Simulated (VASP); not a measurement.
# Al3BSb2 (Cm) in VASP: single point with PBE

Aim: the single point of Al3BSb2 with PBE.

Program: VASP 6.6.1. These are calculated values, not measurements. Logs are shortened: lines on timing, memory, paths and dates and some standing lists are left out, and cuts for length are marked.

## (1) The cell of the first run

It takes space group Cm (No. 8, monoclinic). The conventional cell has a = 11.566 Å, b = 3.805 Å, c = 7.014 Å, α = 90.00°, β = 125.29°, γ = 90.00°. Within 2.9 Å of Al (site symmetry m) lie 1 B at 2.14 Å and 3 Al at 2.86 to 2.90 Å. Within 2.9 Å of Al (site symmetry m) lie 2 B at 2.09 Å and 3 Al at 2.72 to 2.86 Å and 2 Sb at 2.88 Å. Al (site symmetry m) has 1 B at 2.28 Å and 4 Al at 2.72 to 2.90 Å and 2 Sb at 2.84 Å within 3.0 Å. Within 2.8 Å of B (site symmetry m) lie 4 Al at 2.09 to 2.28 Å and 1 Sb at 2.48 Å. Sb (site symmetry m) has 10 Al at 2.84 to 3.97 Å and 5 Sb at 2.87 to 3.81 Å and 5 B at 3.92 to 4.18 Å within 4.2 Å. Sb (site symmetry m) has 1 B at 2.48 Å and 1 Sb at 2.87 Å and 3 Al at 2.88 to 3.26 Å within 3.3 Å.

The cell was generated, and may not be a known phase.

## (2) Single point, PBE

INCAR

```
ALGO     = Normal         # electronic algorithm
EDIFF    = 1E-7           # SCF threshold, eV
ENCUT    = 520            # plane-wave cutoff, eV
GGA      = PE             # functional
ISIF     = 2              # what is computed and relaxed
ISMEAR   = 0              # smearing method
LASPH    = T              # aspherical terms in the spheres
LCHARG   = T              # write CHGCAR
LELF     = T              # ELF
LREAL    = F              # projectors in reciprocal space
LVHAR    = T            
LWAVE    = F              # write WAVECAR
NBANDS   = 20             # bands
NELM     = 60             # most SCF steps
PREC     = Accurate       # precision mode
SIGMA    = 0.1            # smearing width, eV
```

KPOINTS

```
k-points
0
Gamma
  10 10 6
```

POSCAR

```
Al3BSb2
1.0
    5.7671822183     -1.9025924005      0.4294811451
    5.7671822183      1.9025924005      0.4294811451
   -4.4654920679      0.0000000000      5.4086081974
Al B Sb
3 1 2
Direct
    0.9640723784      0.9640723784      0.5522095832
    0.7401169673      0.7401169673      0.6124896455
    0.2325884595      0.2325884595      0.3289607846
    0.1508899009      0.1508899009      0.5571559918
    0.5765308459      0.5765308459      0.9648585325
    0.3358014178      0.3358014178      0.9843253724
```

Potentials or basis: VASP PAW PBE potentials, release 64 (Al, B, Sb).

Started as:

```console
> cat potpaw_PBE.64/Al/POTCAR potpaw_PBE.64/B/POTCAR potpaw_PBE.64/Sb/POTCAR > POTCAR
> mpirun -np 1 vasp_std > vasp.out
```

OUTCAR:

```text
EDIFF = 1E-7
   ENCUT = 520
   GGA = PE
   ISIF = 2
   ISMEAR = 0
   LASPH = T
   LREAL = F
   NELM = 60
   PREC = Accurate

 ion  position               nearest neighbor table
   1  0.964  0.964  0.552-   4 2.14   2 2.86   3 2.90   3 2.90   5 3.06   5 3.06   6 3.55
   2  0.740  0.740  0.612-   4 2.09   4 2.09   3 2.72   3 2.72   1 2.86   6 2.88   6 2.88
   3  0.233  0.233  0.329-   4 2.28   2 2.72   2 2.72   5 2.84   5 2.84   1 2.90   1 2.90   6 3.26

   4  0.151  0.151  0.557-   2 2.09   2 2.09   1 2.14   3 2.28   6 2.48
   5  0.577  0.577  0.965-   3 2.84   3 2.84   6 2.87   1 3.06   1 3.06   6 3.49   6 3.49
   6  0.336  0.336  0.984-   4 2.48   5 2.87   2 2.88   2 2.88   3 3.26   5 3.49   5 3.49   1 3.55

  LATTYP: Found a base centered monoclinic cell.
 ALAT       =    11.5663036089
 B/A-ratio  =     0.3289888394
 C/A-ratio  =     0.6064011113
 COS(beta)  =    -0.5776446316

  Lattice vectors:

 A1 = (   5.7671822183,  -1.9025924005,   0.4294811451)
 A2 = (   5.7671822183,   1.9025924005,   0.4294811451)
 A3 = (  -4.4654920679,   0.0000000000,   5.4086081974)

Analysis of symmetry for initial positions (statically):
=====================================================================
 Subroutine PRICEL returns:
 Original cell was already a primitive cell.

 Routine SETGRP: Setting up the symmetry group for a
 base centered monoclinic supercell.

 Subroutine GETGRP returns: Found  2 space group operations
 (whereof  2 operations were pure point group operations)
 out of a pool of  4 trial point group operations.

The static configuration has the point symmetry C_1h.

Analysis of symmetry for dynamics (positions and initial velocities):
=====================================================================
 Subroutine PRICEL returns:
 Original cell was already a primitive cell.

 Routine SETGRP: Setting up the symmetry group for a
 base centered monoclinic supercell.

 Subroutine GETGRP returns: Found  2 space group operations
 (whereof  2 operations were pure point group operations)
 out of a pool of  4 trial point group operations.

The dynamic configuration has the point symmetry C_1h.

 Subroutine INISYM returns: Found  2 space group operations
 (whereof  2 operations are pure point group operations),
 and found     1 'primitive' translations

----------------------------------------------------------------------------------------

                                     Primitive cell

  volume of cell :     125.9907

  direct lattice vectors                    reciprocal lattice vectors
     5.767182218 -1.902592400  0.429481145     0.081675679 -0.262799326  0.067433633
     5.767182218  1.902592400  0.429481145     0.081675679  0.262799326  0.067433633
    -4.465492068  0.000000000  5.408608197    -0.012971235  0.000000000  0.174181050

  length of vectors
     6.088078731  6.088078731  7.013819362     0.283340250  0.283340250  0.174663365

  position of ions in fractional coordinates (direct lattice)
     0.964072378  0.964072378  0.552209583
     0.740116967  0.740116967  0.612489645
     0.232588460  0.232588460  0.328960785
     0.150889901  0.150889901  0.557155992
     0.576530846  0.576530846  0.964858533
     0.335801418  0.335801418  0.984325372

  ion indices of the primitive-cell ions
   primitive index   ion index
                 1           1
                 2           2
                 3           3
                 4           4
                 5           5
                 6           6

----------------------------------------------------------------------------------------

 KPOINTS: k-points

Automatic generation of k-mesh.
 Grid dimensions read from file:
 generate k-points for:   10   10    6

 Generating k-lattice:

  Cartesian coordinates                     Fractional coordinates (reciprocal lattice)
     0.008167568 -0.026279933  0.006743363     0.100000000  0.000000000 -0.000000000
     0.008167568  0.026279933  0.006743363     0.000000000  0.100000000 -0.000000000
    -0.002161873  0.000000000  0.029030175     0.000000000  0.000000000  0.166666667

  Length of vectors
     0.028334025  0.028334025  0.029110561

  Shift w.r.t. Gamma in fractional coordinates (k-lattice)
     0.000000000  0.000000000  0.000000000

 Subroutine IBZKPT returns following result:
 ===========================================

 Found    172 irreducible k-points:

 Following reciprocal coordinates:
            Coordinates               Weight
  0.000000  0.000000  0.000000      1.000000
  0.100000  0.000000  0.000000      4.000000
  0.200000  0.000000  0.000000      4.000000
  0.300000  0.000000  0.000000      4.000000
  0.400000  0.000000  0.000000      4.000000
  0.500000 -0.000000  0.000000      2.000000
[... 16 lines left out ...]
  0.300000  0.300000  0.000000      2.000000
  0.400000  0.300000  0.000000      4.000000
 [... further k-points ...]
   k-points           NKPTS =    172   k-points in BZ     NKDIM =    172   number of bands    NBANDS=     20
   number of dos      NEDOS =    301   number of ions     NIONS =      6
   total plane-waves  NPLWV = 124416
   dimension x,y,z NGX =    48 NGY =   48 NGZ =   54
   dimension x,y,z NGXF=    96 NGYF=   96 NGZF=  108
   ions per type =               3   1   2
   NGX,Y,Z   is equivalent  to a cutoff of  13.11, 13.11, 12.80 a.u.
   NGXF,Y,Z  is equivalent  to a cutoff of  26.21, 26.21, 25.60 a.u.
 SYSTEM =  unknown system
   PREC   = accura    normal or accurate (medium, high low for compatibility)
   ISTART =      0    job   : 0-new  1-cont  2-samecut
   ICHARG =      2    charge: 1-file 2-atom 10-const
   ISPIN  =      1    spin polarized calculation?
   LNONCOLLINEAR =      F non collinear calculations
   LSORBIT =      F    spin-orbit coupling
   LASPH  =      T    aspherical Exc in radial PAW
   ENCUT  =  520.0 eV  38.22 Ry    6.18 a.u.  11.32 11.32 13.04*2*pi/ulx,y,z
   NELM   =     60;   NELMIN=  2; NELMDL= -5     # of ELM steps
   EDIFF  = 0.1E-06   stopping-criterion for ELM
   LREAL  =      F    real-space projection
   EDIFFG = 0.1E-05   stopping-criterion for IOM
   NSW    =      0    number of steps for IOM
   IBRION =     -1    ionic relax: 0-MD 1-quasi-New 2-CG
   NFREE  =      0    steps in history (QN), initial steepest desc. (CG)
   ISIF   =      2    stress and relaxation
   ISYM   =      2    0-nonsym 1-usesym 2-fastsym
   POTIM  = 0.5000    time-step for ionic-motion
   TEBEG  =    0.0;   TEEND  =   0.0 temperature during run
   PSTRESS=    0.0 pullay stress
   NELECT =      22.0000    total number of electrons
   NUPDOWN=      -1.0000    fix difference up-down
   EMIN   =  10.00;   EMAX   =-10.00  energy-range for DOS
   EFERMI =   0.00;   METHOD = LEGACY
   ISMEAR =     0;   SIGMA  =   0.10  broadening in eV -4-tet -1-fermi 0-gaus
   EFERMI_NEDOS =   21; number of points for ismear=-14 and -15
   IALGO  =     38    algorithm
   IMIX   =      4    mixing-type and parameters
     AMIX     =   0.40;   BMIX     =  1.00
     AMIX_MAG =   1.60;   BMIX_MAG =  1.00
  volume/ion in A,a.u.               =      21.00       141.70
  Fermi-wavevector in a.u.,A,eV,Ry     =   0.915032  1.729159 11.391931  0.837283
  Thomas-Fermi vector in A             =   2.039727
   LORBIT       =      0    0 simple, 1 ext, 2 COOP (PROOUT), +10 PAW based schemes
   GGA     = PE    functional components
   LHFCALC =     F    Hartree Fock is set to
   AEXX    =    0.0000 exact exchange contribution
   IVDW    =     0    specifies the selected vdW correction
   LEPSILON=     F    determine dielectric tensor
   LRPA    =     F    only Hartree local field effects (RPA)
 non-spin polarized calculation
 Gauss-broadening in eV      SIGMA  =   0.10
  energy-cutoff  :      520.00
  volume of cell :      125.99
 maximum number of plane-waves:      3410
 NGX is ok and might be reduce to    48

 number of electron      22.0000000 magnetization

 Free energy of the ion-electron system (eV)
  ---------------------------------------------------
  ext. energy  EPLUGINS =         0.00000000
  ---------------------------------------------------
  free energy    TOTEN  =       -24.66086779 eV

  energy without entropy =      -24.65107941  energy(sigma->0) =      -24.65597360

 E-fermi :   6.4421     XC(G=0):  -9.6630

 val. band max:        6.4415133542   @ k =  -0.4000   0.2000   0.1667
 cond. band min:       6.4468245811   @ k =   0.1000   0.1000   0.3333
 fundamental gap:      0.0053112269
 Fermi energy:         6.4421460245

 k-point     1 :       0.0000    0.0000    0.0000
  band No.  band energies     occupation
      1      -5.4404      2.00000
      2      -2.2178      2.00000
      3      -1.3310      2.00000
      4       0.8136      2.00000
      5       1.0710      2.00000
      6       2.0365      2.00000
[... 12 lines left out ...]
     19      12.2865      0.00000
     20      12.9683      0.00000

 k-point     2 :       0.1000    0.0000    0.0000
  band No.  band energies     occupation
      1      -5.3408      2.00000
      2      -2.1924      2.00000
      3      -1.2739      2.00000
      4       0.8630      2.00000
      5       1.1696      2.00000
      6       2.0506      2.00000
[... 12 lines left out ...]
     19      12.2093      0.00000
     20      12.8357      0.00000

 k-point     3 :       0.2000    0.0000    0.0000
  band No.  band energies     occupation
      1      -5.0495      2.00000
      2      -2.1258      2.00000
      3      -1.1044      2.00000
      4       0.9469      2.00000
      5       1.4587      2.00000
      6       2.2185      2.00000
[... 12 lines left out ...]
     19      11.9620      0.00000
     20      12.5757      0.00000

 k-point     4 :       0.3000    0.0000    0.0000
  band No.  band energies     occupation
      1      -4.5970      2.00000
      2      -2.0682      2.00000
      3      -0.8342      2.00000
      4       1.0130      2.00000
      5       1.5038      2.00000
      6       1.7774      2.00000
[... 429 lines left out ...]
 k-point    23 :       0.3000    0.3000    0.0000
  band No.  band energies     occupation
      1      -4.9823      2.00000
      2      -3.1598      2.00000
      3      -1.6506      2.00000
      4      -0.5176      2.00000
      5       2.4574      2.00000
      6       3.0953      2.00000
[... 12 lines left out ...]
     19      11.0557      0.00000
     20      11.7669      0.00000

 k-point    24 :       0.4000    0.3000    0.0000
  band No.  band energies     occupation
      1      -4.7482      2.00000
      2      -3.3103      2.00000
      3      -1.6206      2.00000
      4      -0.6384      2.00000
      5       2.8709      2.00000
      6       3.3603      2.00000
[... 12 lines left out ...]
     19      10.9752      0.00000
     20      11.4105      0.00000

 [... further k-points ...]

------------------------ aborting loop because EDIFF is reached ----------------------------------------

  FORCE on cell =-STRESS in cart. coord.  units (eV):
  Direction    XX          YY          ZZ          XY          YZ          ZX
  --------------------------------------------------------------------------------------
  -------------------------------------------------------------------------------------
  Total        0.0131281      0.0132394      0.0766558      0.0000000      0.0000000      0.0037098
  in kB        0.1669458      0.1683606      0.9748032      0.0000000      0.0000000      0.0471756
  external PRESSURE =       0.4367032 kB  Pullay stress =       0.0000000 kB

 VOLUME and BASIS-vectors are now :
 -----------------------------------------------------------------------------
  energy-cutoff  :      520.00
  volume of cell :      125.99
      direct lattice vectors                 reciprocal lattice vectors
     5.767182218 -1.902592400  0.429481145     0.081675679 -0.262799326  0.067433633
     5.767182218  1.902592400  0.429481145     0.081675679  0.262799326  0.067433633
    -4.465492068  0.000000000  5.408608197    -0.012971235  0.000000000  0.174181050

 POSITION                                       TOTAL-FORCE (eV/Angst)
 -----------------------------------------------------------------------------------
      8.65407      0.00000      3.81479        -0.007082      0.000000     -0.005803
      5.80171      0.00000      3.94845         0.009074      0.000000     -0.019575
      1.21379      0.00000      1.97900         0.002940      0.000000      0.019753
     -0.74756      0.00000      3.14305         0.004484      0.000000     -0.011642
      2.34135      0.00000      5.71376         0.022807      0.000000     -0.009221
     -0.52224      0.00000      5.61227        -0.032223      0.000000      0.026488
 -----------------------------------------------------------------------------------
    total drift:                                0.000398     -0.000000     -0.000421

  FREE ENERGIE OF THE ION-ELECTRON SYSTEM (eV)
  ---------------------------------------------------
  free  energy   TOTEN  =       -24.6608677911 eV

  energy  without entropy=      -24.6510794115  energy(sigma->0) =      -24.65597360
```

It took 5.2 min on 1 thread of Intel Xeon 6975P-C (Granite Rapids), shared host; peak memory 0.63 GiB.

What came out:

```yaml
Free_energy: -24.6609 eV
Pressure: 0.0 GPa
Largest_force: 0.042 eV/Å
Band_gap_on_the_k_mesh: zero (bands 11 and 12 overlap by 2.10 eV)
```

Forces on the atoms (eV/Å):
```
Al  -0.007  0.000 -0.006
Al   0.009  0.000 -0.020
Al   0.003  0.000  0.020
B    0.004  0.000 -0.012
Sb   0.023  0.000 -0.009
Sb  -0.032  0.000  0.026
```

Stress tensor (GPa, compression positive):
```
0.02 0.00 0.00
0.00 0.02 0.00
0.00 0.00 0.10
```

Caveat: spin-orbit coupling is left out, which moves the levels of the heavy elements.
